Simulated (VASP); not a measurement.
# MgSn2N2 (P-4m2) in VASP: a series of runs

MgSn2N2 is run at these levels: RPBE; tasks: single point, relaxation of cell and atoms.

All numbers are computed with VASP 6.6.1; they aren't measurements. Logs are shortened: lines on timing, memory, paths and dates and some standing lists are left out, and cuts for length are marked.

## 1. The cell of the first run

The structure is tetragonal, space group P-4m2 (No. 115). The conventional cell has a = 3.342 Å, b = 3.342 Å, c = 9.103 Å, α = 90.00°, β = 90.00°, γ = 90.00°. Mg (site symmetry -4m2) has 4 N at 2.09 Å within 2.8 Å. Sn (site symmetry 2mm) has 2 N at 2.12 Å within 2.8 Å. Within 2.8 Å of N (site symmetry 2mm) lie 2 Mg at 2.09 Å and 2 Sn at 2.12 Å.

## 2. Single point, RPBE

Input file INCAR:

```
SYSTEM = MgSn2N2
PREC = Accurate
ENCUT = 600
EDIFF = 1E-6
ISMEAR = 0
SIGMA = 0.01
LREAL = .False.
LASPH = .True.
NELM = 120
ALGO = Normal
ISIF = 2
LWAVE = .False.
LCHARG = .True.
GGA = RP
LELF = .True.
LVHAR = .True.
NBANDS = 28
GGA_COMPAT = .False.
```

Input file KPOINTS:

```
regular mesh
0
Gamma
  3 3 2
  0 0 0
```

Input file POSCAR:

```
MgSn2N2
1.0
    3.3419065914      0.0000000000      0.0000000000
    0.0000000000      3.3419065914      0.0000000000
    0.0000000000      0.0000000000      9.1032596446
Mg Sn N
1 2 2
Direct
    0.5000000000      0.5000000000      0.0000000000
    0.0000000000      0.0000000000      0.7197297456
    0.0000000000      0.0000000000      0.2802702544
    0.0000000000      0.5000000000      0.1375481442
    0.5000000000      0.0000000000      0.8624518558
```

Potentials or basis: VASP PAW PBE potentials, release 64 (Mg, Sn_d, N).

Launch:

```sh
$ cat potpaw_PBE.64/Mg/POTCAR potpaw_PBE.64/Sn_d/POTCAR potpaw_PBE.64/N/POTCAR > POTCAR
$ mpirun -np 1 vasp_std > vasp.out
```

OUTCAR:

```text
SYSTEM = MgSn2N2
   PREC = Accurate
   ENCUT = 600
   EDIFF = 1E-6
   ISMEAR = 0
   LREAL = .False.
   LASPH = .True.
   NELM = 120
   ISIF = 2
   GGA = RP

 ion  position               nearest neighbor table
   1  0.500  0.500  0.000-   4 2.09   5 2.09   5 2.09   4 2.09   2 3.48   3 3.48   2 3.48   2 3.48
                             3 3.48   3 3.48   2 3.48   3 3.48
   2  0.000  0.000  0.720-   5 2.12   5 2.12   1 3.48   1 3.48   1 3.48   1 3.48
   3  0.000  0.000  0.280-   4 2.12   4 2.12   1 3.48   1 3.48   1 3.48   1 3.48
   4  0.000  0.500  0.138-   1 2.09   1 2.09   3 2.12   3 2.12
   5  0.500  0.000  0.862-   1 2.09   1 2.09   2 2.12   2 2.12

  LATTYP: Found a simple tetragonal cell.
 ALAT       =     3.3419065914
 C/A-ratio  =     2.7239718992

  Lattice vectors:

 A1 = (   3.3419065914,   0.0000000000,   0.0000000000)
 A2 = (   0.0000000000,   3.3419065914,   0.0000000000)
 A3 = (   0.0000000000,   0.0000000000,   9.1032596446)

Analysis of symmetry for initial positions (statically):
=====================================================================
 Subroutine PRICEL returns:
 Original cell was already a primitive cell.

 Routine SETGRP: Setting up the symmetry group for a
 simple tetragonal supercell.

 Subroutine GETGRP returns: Found  8 space group operations
 (whereof  8 operations were pure point group operations)
 out of a pool of 16 trial point group operations.

The static configuration has the point symmetry D_2d.

Analysis of symmetry for dynamics (positions and initial velocities):
=====================================================================
 Subroutine PRICEL returns:
 Original cell was already a primitive cell.

 Routine SETGRP: Setting up the symmetry group for a
 simple tetragonal supercell.

 Subroutine GETGRP returns: Found  8 space group operations
 (whereof  8 operations were pure point group operations)
 out of a pool of 16 trial point group operations.

The dynamic configuration has the point symmetry D_2d.

 Subroutine INISYM returns: Found  8 space group operations
 (whereof  8 operations are pure point group operations),
 and found     1 'primitive' translations

----------------------------------------------------------------------------------------

                                     Primitive cell

  volume of cell :     101.6683

  direct lattice vectors                    reciprocal lattice vectors
     3.341906591  0.000000000  0.000000000     0.299230386  0.000000000  0.000000000
     0.000000000  3.341906591  0.000000000     0.000000000  0.299230386  0.000000000
     0.000000000  0.000000000  9.103259645     0.000000000  0.000000000  0.109850761

  length of vectors
     3.341906591  3.341906591  9.103259645     0.299230386  0.299230386  0.109850761

  position of ions in fractional coordinates (direct lattice)
     0.500000000  0.500000000  0.000000000
     0.000000000  0.000000000  0.719729746
     0.000000000  0.000000000  0.280270254
     0.000000000  0.500000000  0.137548144
     0.500000000  0.000000000  0.862451856

  ion indices of the primitive-cell ions
   primitive index   ion index
                 1           1
                 2           2
                 3           3
                 4           4
                 5           5

----------------------------------------------------------------------------------------

 KPOINTS: regular mesh

Automatic generation of k-mesh.
 Grid dimensions read from file:
 generate k-points for:    3    3    2

 Generating k-lattice:

  Cartesian coordinates                     Fractional coordinates (reciprocal lattice)
     0.099743462  0.000000000  0.000000000     0.333333333  0.000000000  0.000000000
     0.000000000  0.099743462  0.000000000     0.000000000  0.333333333  0.000000000
     0.000000000  0.000000000  0.054925381     0.000000000  0.000000000  0.500000000

  Length of vectors
     0.099743462  0.099743462  0.054925381

  Shift w.r.t. Gamma in fractional coordinates (k-lattice)
     0.000000000  0.000000000  0.000000000

 Subroutine IBZKPT returns following result:
 ===========================================

 Found      6 irreducible k-points:

 Following reciprocal coordinates:
            Coordinates               Weight
  0.000000  0.000000  0.000000      1.000000
  0.333333  0.000000  0.000000      4.000000
  0.333333  0.333333  0.000000      4.000000
  0.000000  0.000000  0.500000      1.000000
  0.333333  0.000000  0.500000      4.000000
  0.333333  0.333333  0.500000      4.000000
   k-points           NKPTS =      6   k-points in BZ     NKDIM =      6   number of bands    NBANDS=     28
   number of dos      NEDOS =    301   number of ions     NIONS =      5
   total plane-waves  NPLWV =  62720
   dimension x,y,z NGX =    28 NGY =   28 NGZ =   80
   dimension x,y,z NGXF=    56 NGYF=   56 NGZF=  160
   ions per type =               1   2   2
   NGX,Y,Z   is equivalent  to a cutoff of  13.93, 13.93, 14.61 a.u.
   NGXF,Y,Z  is equivalent  to a cutoff of  27.86, 27.86, 29.22 a.u.
 SYSTEM =  MgSn2N2
   PREC   = accura    normal or accurate (medium, high low for compatibility)
   ISTART =      0    job   : 0-new  1-cont  2-samecut
   ICHARG =      2    charge: 1-file 2-atom 10-const
   ISPIN  =      1    spin polarized calculation?
   LNONCOLLINEAR =      F non collinear calculations
   LSORBIT =      F    spin-orbit coupling
   LASPH  =      T    aspherical Exc in radial PAW
   ENCUT  =  600.0 eV  44.10 Ry    6.64 a.u.   6.67  6.67 18.18*2*pi/ulx,y,z
   NELM   =    120;   NELMIN=  2; NELMDL= -5     # of ELM steps
   EDIFF  = 0.1E-05   stopping-criterion for ELM
   LREAL  =      F    real-space projection
   EDIFFG = 0.1E-04   stopping-criterion for IOM
   NSW    =      0    number of steps for IOM
   IBRION =     -1    ionic relax: 0-MD 1-quasi-New 2-CG
   NFREE  =      0    steps in history (QN), initial steepest desc. (CG)
   ISIF   =      2    stress and relaxation
   ISYM   =      2    0-nonsym 1-usesym 2-fastsym
   POTIM  = 0.5000    time-step for ionic-motion
   TEBEG  =    0.0;   TEEND  =   0.0 temperature during run
   PSTRESS=    0.0 pullay stress
   NELECT =      40.0000    total number of electrons
   NUPDOWN=      -1.0000    fix difference up-down
   EMIN   =  10.00;   EMAX   =-10.00  energy-range for DOS
   EFERMI =   0.00;   METHOD = LEGACY
   ISMEAR =     0;   SIGMA  =   0.01  broadening in eV -4-tet -1-fermi 0-gaus
   EFERMI_NEDOS =   21; number of points for ismear=-14 and -15
   IALGO  =     38    algorithm
   IMIX   =      4    mixing-type and parameters
     AMIX     =   0.40;   BMIX     =  1.00
     AMIX_MAG =   1.60;   BMIX_MAG =  1.00
  volume/ion in A,a.u.               =      20.33       137.22
  Fermi-wavevector in a.u.,A,eV,Ry     =   1.199590  2.266897 19.579017  1.439017
  Thomas-Fermi vector in A             =   2.335449
   LORBIT       =      0    0 simple, 1 ext, 2 COOP (PROOUT), +10 PAW based schemes
   GGA     = RP    functional components
   LHFCALC =     F    Hartree Fock is set to
   AEXX    =    0.0000 exact exchange contribution
   IVDW    =     0    specifies the selected vdW correction
   LEPSILON=     F    determine dielectric tensor
   LRPA    =     F    only Hartree local field effects (RPA)
 non-spin polarized calculation
 Gauss-broadening in eV      SIGMA  =   0.01
  energy-cutoff  :      600.00
  volume of cell :      101.67
 maximum number of plane-waves:      3413
 NGX is ok and might be reduce to    28

 number of electron      40.0000012 magnetization

 Free energy of the ion-electron system (eV)
  ---------------------------------------------------
  ext. energy  EPLUGINS =         0.00000000
  ---------------------------------------------------
  free energy    TOTEN  =       -24.22177958 eV

  energy without entropy =      -24.22177958  energy(sigma->0) =      -24.22177958

 E-fermi :   4.5406     XC(G=0):  -9.0774

 val. band max:        4.4511741357   @ k =   0.0000   0.0000   0.0000
 cond. band min:       5.5864520068   @ k =   0.3333   0.3333   0.0000
 fundamental gap:      1.1352778711
 Fermi energy:         4.5405721839

 k-point     1 :       0.0000    0.0000    0.0000
  band No.  band energies     occupation
      1     -16.7334      2.00000
      2     -16.7318      2.00000
      3     -16.4773      2.00000
      4     -16.4773      2.00000
      5     -16.4296      2.00000
      6     -16.4295      2.00000
[... 20 lines left out ...]
     27      12.0674      0.00000
     28      12.4524      0.00000

 k-point     2 :       0.3333    0.0000    0.0000
  band No.  band energies     occupation
      1     -16.6629      2.00000
      2     -16.6339      2.00000
      3     -16.5202      2.00000
      4     -16.5150      2.00000
      5     -16.4727      2.00000
      6     -16.4667      2.00000
[... 20 lines left out ...]
     27      12.3915      0.00000
     28      13.0874      0.00000

 k-point     3 :       0.3333    0.3333    0.0000
  band No.  band energies     occupation
      1     -16.5642      2.00000
      2     -16.5618      2.00000
      3     -16.5127      2.00000
      4     -16.5119      2.00000
      5     -16.5067      2.00000
      6     -16.5067      2.00000
[... 20 lines left out ...]
     27      11.4319      0.00000
     28      12.8106      0.00000

 k-point     4 :       0.0000    0.0000    0.5000
  band No.  band energies     occupation
      1     -16.7328      2.00000
      2     -16.7324      2.00000
      3     -16.4773      2.00000
      4     -16.4773      2.00000
      5     -16.4296      2.00000
      6     -16.4295      2.00000
[... 20 lines left out ...]
     27      11.9955      0.00000
     28      12.4161      0.00000

 k-point     5 :       0.3333    0.0000    0.5000
  band No.  band energies     occupation
      1     -16.6629      2.00000
      2     -16.6339      2.00000
      3     -16.5191      2.00000
      4     -16.5161      2.00000
      5     -16.4727      2.00000
      6     -16.4667      2.00000
[... 20 lines left out ...]
     27      12.4613      0.00000
     28      13.2335      0.00000

 k-point     6 :       0.3333    0.3333    0.5000
  band No.  band energies     occupation
      1     -16.5634      2.00000
      2     -16.5625      2.00000
      3     -16.5124      2.00000
      4     -16.5120      2.00000
      5     -16.5067      2.00000
      6     -16.5066      2.00000
[... 20 lines left out ...]
     27      11.6438      0.00000
     28      12.7523      0.00000

------------------------ aborting loop because EDIFF is reached ----------------------------------------

  FORCE on cell =-STRESS in cart. coord.  units (eV):
  Direction    XX          YY          ZZ          XY          YZ          ZX
  --------------------------------------------------------------------------------------
  -------------------------------------------------------------------------------------
  Total        1.2663209      1.2663209      1.2677658      0.0000000     -0.0000000      0.0000000
  in kB       19.9557853     19.9557853     19.9785544      0.0000000     -0.0000000      0.0000000
  external PRESSURE =      19.9633750 kB  Pullay stress =       0.0000000 kB

 VOLUME and BASIS-vectors are now :
 -----------------------------------------------------------------------------
  energy-cutoff  :      600.00
  volume of cell :      101.67
      direct lattice vectors                 reciprocal lattice vectors
     3.341906591  0.000000000  0.000000000     0.299230386  0.000000000  0.000000000
     0.000000000  3.341906591  0.000000000     0.000000000  0.299230386  0.000000000
     0.000000000  0.000000000  9.103259645     0.000000000  0.000000000  0.109850761

 POSITION                                       TOTAL-FORCE (eV/Angst)
 -----------------------------------------------------------------------------------
      1.67095      1.67095      0.00000        -0.000000      0.000000      0.000000
      0.00000      0.00000      6.55189         0.000000     -0.000000     -0.043301
      0.00000      0.00000      2.55137         0.000000     -0.000000      0.043301
      0.00000      1.67095      1.25214        -0.000000      0.000000     -0.062178
      1.67095      0.00000      7.85112        -0.000000     -0.000000      0.062178
 -----------------------------------------------------------------------------------
    total drift:                               -0.000000     -0.000000      0.000000

  FREE ENERGIE OF THE ION-ELECTRON SYSTEM (eV)
  ---------------------------------------------------
  free  energy   TOTEN  =       -24.2217795808 eV

  energy  without entropy=      -24.2217795808  energy(sigma->0) =      -24.22177958
```

Run time: 37 s. Hardware: 1 thread of Intel Xeon 8481C, shared host; peak memory 0.24 GiB.

Results:

* Free energy: -24.2218 eV
* Pressure: 2.0 GPa
* Largest force: 0.062 eV/Å
* Band gap on the k mesh: 1.14 eV (least direct gap 1.17 eV)

Forces in eV/Å, atoms in the order of the input:
```
Mg   0.000  0.000  0.000
Sn   0.000  0.000 -0.043
Sn   0.000  0.000  0.043
N    0.000  0.000 -0.062
N    0.000  0.000  0.062
```

Caveat: the k points lie up to 0.63 Å⁻¹ apart; the PAW data sets were made with another functional, which shifts forces and pressure a little; spin-orbit coupling is left out, which moves the levels of the heavy elements. A k mesh can miss the band edges.

## 3. Relaxation of cell and atoms, RPBE

This run uses another cell than the first one, of 18.49 Å³/atom.

Input file INCAR:

```
SYSTEM = MgSn2N2
  PREC = Accurate
  ENCUT = 600
  EDIFF = 1E-7
  ISMEAR = 0
  SIGMA = 0.01
  LREAL = .False.
  LASPH = .True.
  NELM = 120
  ALGO = Normal
  ISIF = 3
  LWAVE = .False.
  LCHARG = .False.
  GGA = RP
  IBRION = 2
  NSW = 80
  EDIFFG = -0.01
  GGA_COMPAT = .False.
  NELMIN = 4
```

KPOINTS is that of step 2.

Input file POSCAR:

```
MgSn2N2
1.0
    3.3605490000      0.0000000000      0.0000000000
    0.0000000000      3.3605490000      0.0000000000
    0.0000000000      0.0000000000      8.1883940000
Mg Sn N
1 2 2
Direct
    0.5000000000      0.5000000000      0.0000000000
    0.0000000000      0.0000000000      0.6921370000
    0.0000000000      0.0000000000      0.3078630000
    0.0000000000      0.5000000000      0.1526980000
    0.5000000000      0.0000000000      0.8473020000
```

Potentials or basis: VASP PAW PBE potentials, release 64 (Mg, Sn_d, N).

Launch:

```sh
$ cat potpaw_PBE.64/Mg/POTCAR potpaw_PBE.64/Sn_d/POTCAR potpaw_PBE.64/N/POTCAR > POTCAR
$ mpirun -np 1 vasp_std > vasp.out
```

OUTCAR:

```text
SYSTEM = MgSn2N2
   PREC = Accurate
   ENCUT = 600
   EDIFF = 1E-7
   ISMEAR = 0
   LREAL = .False.
   LASPH = .True.
   NELM = 120
   ISIF = 3
   GGA = RP
   IBRION = 2
   NSW = 80
   EDIFFG = -0.01
   NELMIN = 4

 ion  position               nearest neighbor table
   1  0.500  0.500  0.000-   4 2.09   5 2.09   5 2.09   4 2.09   2 3.46   3 3.46   2 3.46   2 3.46
                             3 3.46   3 3.46   2 3.46   3 3.46
   2  0.000  0.000  0.692-   5 2.11   5 2.11   3 3.15   1 3.46   1 3.46   1 3.46   1 3.46
   3  0.000  0.000  0.308-   4 2.11   4 2.11   2 3.15   1 3.46   1 3.46   1 3.46   1 3.46
   4  0.000  0.500  0.153-   1 2.09   1 2.09   3 2.11   3 2.11
   5  0.500  0.000  0.847-   1 2.09   1 2.09   2 2.11   2 2.11

  LATTYP: Found a simple tetragonal cell.
 ALAT       =     3.3605490000
 C/A-ratio  =     2.4366238969

  Lattice vectors:

[... 295 lines left out ...]
      5     -16.8033      2.00000
      6     -16.8033      2.00000
[... 151 lines left out ...]
     23       8.0979      0.00000
     24       8.1233      0.00000

[... ionic steps 4 to 17 ...]

--------------------------------------- Ionic step       18  -------------------------------------------

 number of electron      39.9999998 magnetization

------------------------ aborting loop because EDIFF is reached ----------------------------------------
[... 73 lines left out ...]
--------------------------------------- Ionic step       20  -------------------------------------------

 number of electron      39.9999997 magnetization

 Free energy of the ion-electron system (eV)
  ---------------------------------------------------
  ext. energy  EPLUGINS =         0.00000000
  ---------------------------------------------------
  free energy    TOTEN  =       -24.27540262 eV

  energy without entropy =      -24.27540262  energy(sigma->0) =      -24.27540262

 E-fermi :   3.4103     XC(G=0):  -8.4390

 val. band max:        3.3189926917   @ k =   0.0000   0.0000   0.0000
 cond. band min:       4.7407249453   @ k =   0.3333   0.3333   0.0000
 fundamental gap:      1.4217322536
 Fermi energy:         3.4102939629

 k-point     1 :       0.0000    0.0000    0.0000
  band No.  band energies     occupation
      1     -17.6379      2.00000
      2     -17.6369      2.00000
      3     -17.4043      2.00000
      4     -17.4043      2.00000
      5     -17.3570      2.00000
      6     -17.3570      2.00000
[... 183 lines left out ...]
  FREE ENERGIE OF THE ION-ELECTRON SYSTEM (eV)
  ---------------------------------------------------
  free  energy   TOTEN  =       -24.2754026227 eV

  energy  without entropy=      -24.2754026227  energy(sigma->0) =      -24.27540262

 reached required accuracy - stopping structural energy minimisation
```

Run time: 8.9 min. Hardware: 1 thread of Intel Xeon 8481C, shared host; peak memory 0.24 GiB.

Results:

```
Free energy                           : -24.2754 eV
Relaxed volume                        : 22.64 Å³/atom
Relaxed cell                          : a = 3.386 Å, b = 3.386 Å, c = 9.873 Å, α = 90.00°, β = 90.00°, γ = 90.00°
Space group after relaxing (to 0.1 Å) : P-4m2 (No. 115)
Energy gained by relaxing             : 70.2 meV/atom
Ionic steps                           : 20
Pressure after relaxing               : 0.0 GPa
Largest force after relaxing          : 0.008 eV/Å
Band gap on the k mesh                : 1.42 eV
```

Forces in eV/Å, atoms in the order of the input:
```
Mg   0.000  0.000  0.000
Sn   0.000  0.000  0.003
Sn   0.000  0.000 -0.003
N    0.000  0.000 -0.008
N    0.000  0.000  0.008
```

The path:
```csv
step,energy change (eV),largest force (eV/Å),pressure (GPa),volume (Å³)
1,0.0000,0.3189,3.60,92.47
2,-0.0758,0.8504,-0.56,98.15
3,-0.0762,0.8843,-0.82,98.57
4,-0.1454,0.4484,-0.78,100.73
5,-0.1734,0.6987,-0.67,102.86
6,-0.2453,0.4270,-0.23,102.93
7,-0.3005,0.2023,0.67,102.95
8,-0.3018,0.2399,0.89,102.94
9,-0.3275,0.1755,0.42,105.86
10,-0.3456,0.0975,-0.07,110.14
11,-0.3483,0.0688,-0.26,112.08
12,-0.3485,0.0665,-0.31,112.61
13,-0.3486,0.1530,0.63,112.30
14,-0.3501,0.1005,0.16,112.45
15,-0.3503,0.1226,0.06,113.05
16,-0.3510,0.0182,0.10,112.77
17,-0.3511,0.0261,-0.10,113.31
18,-0.3512,0.0233,-0.04,113.16
19,-0.3511,0.0410,0.05,113.20
20,-0.3512,0.0084,-0.01,113.18
```

Final structure:
```
Mg Sn N
1.0
     3.38574    0.00000    0.00000
     0.00000    3.38574    0.00000
     0.00000    0.00000    9.87324
Mg Sn N
1 2 2
Direct
  0.50000 0.50000 0.00000
  0.00000 0.00000 0.74213
  0.00000 0.00000 0.25787
  0.00000 0.50000 0.12636
  0.50000 0.00000 0.87364
```

Levels at points of the mesh, in eV from the valence-band top:
| k point | band 17 | band 18 | band 19 | band 20 | band 21 | band 22 | band 23 | band 24 |
| --- | --- | --- | --- | --- | --- | --- | --- | --- |
| (0.00, 0.00, 0.00) | -1.51 | -0.95 | -0.95 | 0.00 | 1.42 | 2.70 | 6.67 | 6.67 |
| (0.00, 0.00, 0.50) | -1.51 | -0.95 | -0.95 | -0.56 | 2.25 | 2.39 | 6.09 | 6.69 |

Caveat: the k points lie up to 0.62 Å⁻¹ apart in the final cell; the volume moved by over 15 % at a fixed basis, so the end points are rough; the PAW data sets were made with another functional, which shifts forces and pressure a little; spin-orbit coupling is left out, which moves the levels of the heavy elements. A k mesh can miss the band edges.

(Part 1 of 2 ends here.)
